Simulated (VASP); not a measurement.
# CaMg6Cd (Amm2) in VASP: single point with LDA

Aim: the single point of CaMg6Cd with LDA.

All numbers are computed with VASP 6.6.1; they aren't measurements. Logs are shortened: lines on timing, memory, paths and dates and some standing lists are left out, and cuts for length are marked.

**1. The cell of the first run**

It takes space group Amm2 (No. 38, orthorhombic). The conventional cell has a = 5.202 Å, b = 6.630 Å, c = 11.443 Å, α = 90.00°, β = 90.00°, γ = 90.00°. Within 4.2 Å of Ca (site symmetry mm2) lie 2 Cd at 3.23 Å and 10 Mg at 3.27 to 3.32 Å. Within 4.2 Å of Mg (site symmetry m) lie 8 Mg at 3.20 to 3.36 Å and 2 Cd at 3.21 Å and 2 Ca at 3.29 to 3.32 Å. Within 4.2 Å of Mg (site symmetry mm2) lie 10 Mg at 3.20 to 3.36 Å and 2 Ca at 3.32 Å. Mg (site symmetry m) has 8 Mg at 3.20 to 3.41 Å and 2 Cd at 3.23 to 3.38 Å and 2 Ca at 3.27 Å within 4.2 Å. Mg (site symmetry mm2) has 10 Mg at 3.24 to 3.31 Å and 2 Cd at 3.32 Å within 4.3 Å. Within 4.2 Å of Cd (site symmetry mm2) lie 10 Mg at 3.21 to 3.38 Å and 2 Ca at 3.23 Å.

**2. Single point, LDA**

File INCAR:

```
  PREC = Accurate
  ENCUT = 600
  EDIFF = 1E-6
  ISMEAR = 1
  SIGMA = 0.1
  LREAL = F
  LASPH = T
  NELM = 120
  ALGO = Normal
  ISIF = 2
  LWAVE = F
  LCHARG = F
  NBANDS = 27
  GGA_COMPAT = F
```

File KPOINTS:

```
Automatic mesh
0
Gamma
  5 4 4
```

File POSCAR:

```
CaMg6Cd
1.0
    5.2016400000      0.0000000000      0.0000000000
    0.0000000000      3.3149200000      5.7214900000
    0.0000000000     -3.3149200000      5.7214900000
Ca Mg Cd
1 6 1
Direct
    0.0000000000      0.8309600000      0.8309600000
    0.0000000000      0.3349300000      0.8283500000
    0.0000000000      0.8283500000      0.3349300000
    0.0000000000      0.3360100000      0.3360100000
    0.5000000000      0.1763400000      0.6624400000
    0.5000000000      0.6624400000      0.1763400000
    0.5000000000      0.1669500000      0.1669500000
    0.5000000000      0.6640100000      0.6640100000
```

Potentials or basis: VASP PAW LDA potentials, release 64 (Ca_sv, Mg, Cd).

Command:

```bash
cat potpaw_LDA.64/Ca_sv/POTCAR potpaw_LDA.64/Mg/POTCAR potpaw_LDA.64/Cd/POTCAR > POTCAR
mpirun -np 1 vasp_std > vasp.out
```

OUTCAR:

```text
PREC = Accurate
   ENCUT = 600
   EDIFF = 1E-6
   ISMEAR = 1
   LREAL = F
   LASPH = T
   NELM = 120
   ISIF = 2

 ion  position               nearest neighbor table
   1  0.000  0.831  0.831-   8 3.23   8 3.23   5 3.27   5 3.27   6 3.27   6 3.27   2 3.29   3 3.29
                             4 3.32   4 3.32   3 3.32   2 3.32
   2  0.000  0.335  0.828-   5 3.20   5 3.20   8 3.21   8 3.21   7 3.25   7 3.25   4 3.25   3 3.27
                             1 3.29   1 3.32   3 3.36   4 3.36
   3  0.000  0.828  0.335-   6 3.20   6 3.20   8 3.21   8 3.21   7 3.25   7 3.25   4 3.25   2 3.27
                             1 3.29   1 3.32   2 3.36   4 3.36
   4  0.000  0.336  0.336-   5 3.20   6 3.20   5 3.20   6 3.20   7 3.24   7 3.24   2 3.25   3 3.25
                             1 3.32   1 3.32   3 3.36   2 3.36
   5  0.500  0.176  0.662-   2 3.20   2 3.20   4 3.20   4 3.20   6 3.22   8 3.23   1 3.27   1 3.27
                             7 3.31   7 3.31   8 3.38   6 3.41
   6  0.500  0.662  0.176-   3 3.20   3 3.20   4 3.20   4 3.20   5 3.22   8 3.23   1 3.27   1 3.27
                             7 3.31   7 3.31   8 3.38   5 3.41
   7  0.500  0.167  0.167-   4 3.24   4 3.24   2 3.25   2 3.25   3 3.25   3 3.25   6 3.31   5 3.31
                             6 3.31   5 3.31   8 3.32   8 3.32
   8  0.500  0.664  0.664-   2 3.21   3 3.21   2 3.21   3 3.21   1 3.23   1 3.23   6 3.23   5 3.23
                             7 3.32   7 3.32   6 3.38   5 3.38

  LATTYP: Found a base centered orthorhombic cell.
 ALAT       =     6.6298400000
 B/A-ratio  =     1.7259813208
 C/A-ratio  =     0.7845800200

  Lattice vectors:

 A1 = (   0.0000000000,   3.3149200000,  -5.7214900000)
 A2 = (   0.0000000000,   3.3149200000,   5.7214900000)
 A3 = (   5.2016400000,   0.0000000000,   0.0000000000)

Analysis of symmetry for initial positions (statically):
=====================================================================
 Subroutine PRICEL returns:
 Original cell was already a primitive cell.

 Routine SETGRP: Setting up the symmetry group for a
 base centered orthorhombic supercell.

 Subroutine GETGRP returns: Found  4 space group operations
 (whereof  4 operations were pure point group operations)
 out of a pool of  8 trial point group operations.

The static configuration has the point symmetry C_2v.

Analysis of symmetry for dynamics (positions and initial velocities):
=====================================================================
 Subroutine PRICEL returns:
 Original cell was already a primitive cell.

 Routine SETGRP: Setting up the symmetry group for a
 base centered orthorhombic supercell.

[... 120 lines left out ...]
   POTIM  = 0.5000    time-step for ionic-motion
   TEBEG  =    0.0;   TEEND  =   0.0 temperature during run
   PSTRESS=    0.0 pullay stress
   NELECT =      34.0000    total number of electrons
   NUPDOWN=      -1.0000    fix difference up-down
   EMIN   =  10.00;   EMAX   =-10.00  energy-range for DOS
   EFERMI =   0.00;   METHOD = LEGACY
   ISMEAR =     1;   SIGMA  =   0.10  broadening in eV -4-tet -1-fermi 0-gaus
   EFERMI_NEDOS =   21; number of points for ismear=-14 and -15
   IALGO  =     38    algorithm
   IMIX   =      4    mixing-type and parameters
     AMIX     =   0.40;   BMIX     =  1.00
     AMIX_MAG =   1.60;   BMIX_MAG =  1.00
  volume/ion in A,a.u.               =      24.66       166.44
  Fermi-wavevector in a.u.,A,eV,Ry     =   0.910997  1.721535 11.291688  0.829916
  Thomas-Fermi vector in A             =   2.035225
   LORBIT       =      0    0 simple, 1 ext, 2 COOP (PROOUT), +10 PAW based schemes
   GGA     = CA    functional components
   LHFCALC =     F    Hartree Fock is set to
   AEXX    =    0.0000 exact exchange contribution
   IVDW    =     0    specifies the selected vdW correction
   LEPSILON=     F    determine dielectric tensor
   LRPA    =     F    only Hartree local field effects (RPA)
 non-spin polarized calculation
 Methfessel and Paxton  Order N= 1 SIGMA  =   0.10
  energy-cutoff  :      600.00
  volume of cell :      197.31
 maximum number of plane-waves:      6607
 NGX is ok and might be reduce to    42

 number of electron      34.0000002 magnetization

 Free energy of the ion-electron system (eV)
  ---------------------------------------------------
  ext. energy  EPLUGINS =         0.00000000
  ---------------------------------------------------
  free energy    TOTEN  =       -15.09676441 eV

  energy without entropy =      -15.09748065  energy(sigma->0) =      -15.09700316

 E-fermi :   2.3636     XC(G=0):  -8.9135

 val. band max:        2.3436431352   @ k =   0.2000   0.5000   0.5000
 cond. band min:       2.4029819900   @ k =   0.4000   0.0000   0.0000
 fundamental gap:      0.0593388548
 Fermi energy:         2.3635585386

 k-point     1 :       0.0000    0.0000    0.0000
  band No.  band energies     occupation
      1     -38.4030      2.00000
      2     -19.7564      2.00000
      3     -19.7558      2.00000
      4     -19.7491      2.00000
      5      -6.3071      2.00000
      6      -6.2661      2.00000
[... 619 lines left out ...]
     26       5.6617      0.00000
     27       6.1947      0.00000

------------------------ aborting loop because EDIFF is reached ----------------------------------------

  FORCE on cell =-STRESS in cart. coord.  units (eV):
  Direction    XX          YY          ZZ          XY          YZ          ZX
  --------------------------------------------------------------------------------------
  -------------------------------------------------------------------------------------
  Total       -3.8990230     -3.4569152     -3.1563685      0.0000000      0.0000000      0.0000000
  in kB      -31.6602180    -28.0702851    -25.6298341      0.0000000      0.0000000      0.0000000
  external PRESSURE =     -28.4534457 kB  Pullay stress =       0.0000000 kB

 VOLUME and BASIS-vectors are now :
 -----------------------------------------------------------------------------
  energy-cutoff  :      600.00
  volume of cell :      197.31
      direct lattice vectors                 reciprocal lattice vectors
     5.201640000  0.000000000  0.000000000     0.192247061  0.000000000  0.000000000
     0.000000000  3.314920000  5.721490000     0.000000000  0.150833203  0.087389823
     0.000000000 -3.314920000  5.721490000     0.000000000 -0.150833203  0.087389823

 POSITION                                       TOTAL-FORCE (eV/Angst)
 -----------------------------------------------------------------------------------
      0.00000      0.00000      9.50866         0.000000      0.000000     -0.086375
      0.00000     -1.63565      6.65569         0.000000      0.050904     -0.027381
      0.00000      1.63565      6.65569         0.000000     -0.050904     -0.027381
      0.00000      0.00000      3.84496         0.000000      0.000000      0.045102
      2.60082     -1.61138      4.79907         0.000000      0.098960      0.087174
      2.60082      1.61138      4.79907         0.000000     -0.098960      0.087174
      2.60082      0.00000      1.91041         0.000000      0.000000      0.013352
      2.60082      0.00000      7.59825         0.000000      0.000000     -0.091665
 -----------------------------------------------------------------------------------
    total drift:                                0.000000     -0.000000      0.000395

  FREE ENERGIE OF THE ION-ELECTRON SYSTEM (eV)
  ---------------------------------------------------
  free  energy   TOTEN  =       -15.0967644111 eV

  energy  without entropy=      -15.0974806496  energy(sigma->0) =      -15.09700316
```

OSZICAR:

```text
N       E                     dE             d eps       ncg     rms          rms(c)
DAV:   1     0.185454491502E+03    0.18545E+03   -0.14780E+04  1134   0.116E+03
DAV:   2    -0.447857931631E+01   -0.18993E+03   -0.18311E+03  1239   0.266E+02
DAV:   3    -0.150226768380E+02   -0.10544E+02   -0.10371E+02  1816   0.533E+01
DAV:   4    -0.156786580797E+02   -0.65598E+00   -0.65212E+00  1708   0.932E+00
DAV:   5    -0.156983717812E+02   -0.19714E-01   -0.19709E-01  1570   0.148E+00    0.381E+00
DAV:   6    -0.151219660893E+02    0.57641E+00   -0.17987E+00  1466   0.756E+00    0.289E+00
DAV:   7    -0.151151870404E+02    0.67790E-02   -0.21614E-01  1508   0.197E+00    0.173E+00
DAV:   8    -0.150978688582E+02    0.17318E-01   -0.33831E-02  1457   0.130E+00    0.142E-01
DAV:   9    -0.150969199312E+02    0.94893E-03   -0.41169E-03  1619   0.373E-01    0.989E-02
DAV:  10    -0.150968029023E+02    0.11703E-03   -0.81095E-04  1470   0.162E-01    0.302E-02
DAV:  11    -0.150967657315E+02    0.37171E-04   -0.69828E-05  1632   0.459E-02    0.102E-02
DAV:  12    -0.150967645325E+02    0.11991E-05   -0.84925E-06  1462   0.118E-02    0.394E-03
DAV:  13    -0.150967644111E+02    0.12135E-06   -0.11908E-06  1094   0.521E-03
   1 F= -.15096764E+02 E0= -.15097003E+02  d E =0.716238E-03
```

Wall time 3 min (1 thread of Intel Xeon (Emerald Rapids), shared host); peak memory 0.37 GiB.

Results:

* Free energy: -15.0968 eV
* Pressure: -2.8 GPa
* Largest force: 0.132 eV/Å
* Band gap on the k mesh: zero (bands 17 and 18 overlap by 0.86 eV)

Forces in eV/Å, atoms in the order of the input:
```
Ca   0.000  0.000 -0.086
Mg   0.000  0.051 -0.027
Mg   0.000 -0.051 -0.027
Mg   0.000  0.000  0.045
Mg   0.000  0.099  0.087
Mg   0.000 -0.099  0.087
Mg   0.000  0.000  0.013
Cd   0.000  0.000 -0.092
```

The gap in the log of VASP goes by the Fermi energy; the results here count the filled bands.